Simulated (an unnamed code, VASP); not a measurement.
**Two plane-wave programs on Ag**

The input INCAR:

```
ALGO = Normal
EDIFF = 1E-7
EDIFFG = -0.05
ENCUT = 500
GGA = PE
GGA_COMPAT = False
IBRION = 2
ISIF = 3
ISMEAR = 0
IVDW = 12
LASPH = True
LCHARG = False
LREAL = False
LWAVE = False
NELM = 120
NELMIN = 4
NSW = 80
PREC = Accurate
SIGMA = 0.1
```

The input KPOINTS:

```
k-points
0
Gamma
  8 8 8
```

Contents of POSCAR:

```
Ag
1.0
    0.0000000000      2.4482740324      2.4482740324
    2.4482740324      0.0000000000      2.4482740324
    2.4482740324      2.4482740324      0.0000000000
Ag
1
Direct
    0.0000000000      0.0000000000      0.0000000000
```

Input for the unnamed code:

```yaml
crystal:
  lattice:
    - [0.0, 2.4482740324, 2.4482740324]
    - [2.4482740324, 0.0, 2.4482740324]
    - [2.4482740324, 2.4482740324, 0.0]
  atoms:
    - { symbol: Ag, position: [0.0, 0.0, 0.0] }
basis:
  ecutwfc: 420
kpoints:
  mp_grid: { grid: [8, 8, 8] }
hamiltonian:
  xc: pbe
  dispersion: d3bj
scf:
  occupations: { method: gaussian, width: 0.1 }
output:
  forces: true
  stress: true
  eigenvalues: true
relax:
  adjacent_minimum: "off"
  f_tol: 0.05
  max_steps: 60
  cell: { stress_tol: 0.5 }
```

Alike in both runs: task relaxation of cell and atoms; functional PBE; dispersion D3(BJ); k mesh 8 × 8 × 8; occupations gaussian, width 0.1 eV; no spin polarisation.

|  | VASP | unnamed code |
| --- | --- | --- |
| version | VASP 6.6.1 | unnamed code |
| potentials or method | VASP PAW PBE potentials, release 64 (Ag), cutoff 500 eV | scalar-relativistic, plane waves, PAW |
| valence electrons in the cell | 11 | 19 |

```tsv
	VASP	unnamed code	unnamed code less VASP
gap on the k mesh at the Fermi level, each at its own relaxed structure (eV)	none	none	-
relaxed volume (Å³/atom)	16.96	17.01	+0.042
relaxed length of the cell vector where the two differ most in proportion (Å)	2.884	2.886	+0.0024
```

A gap of «none» marks a metal or a gap that the smearing closes. VASP's potentials hold 11 valence electrons a cell and the unnamed code's 19, so a difference there can come from the potentials and not from the codes.

Noted on VASP's run: the volume moved by over 15 %.

Cost of the runs:

- unnamed code: 9.3 s of wall time on 1 thread (processor not recorded), started by `dft run input.yaml --threads 1 --pin off --max-ram 1331MiB --backend cpu --events-out ev --progress --plain --runs-dir out`.

Each time is that of a single run on a host shared with other jobs, which can slow it. The unnamed code's time covers its whole relaxation, of 7 steps. The unnamed code was a development build.
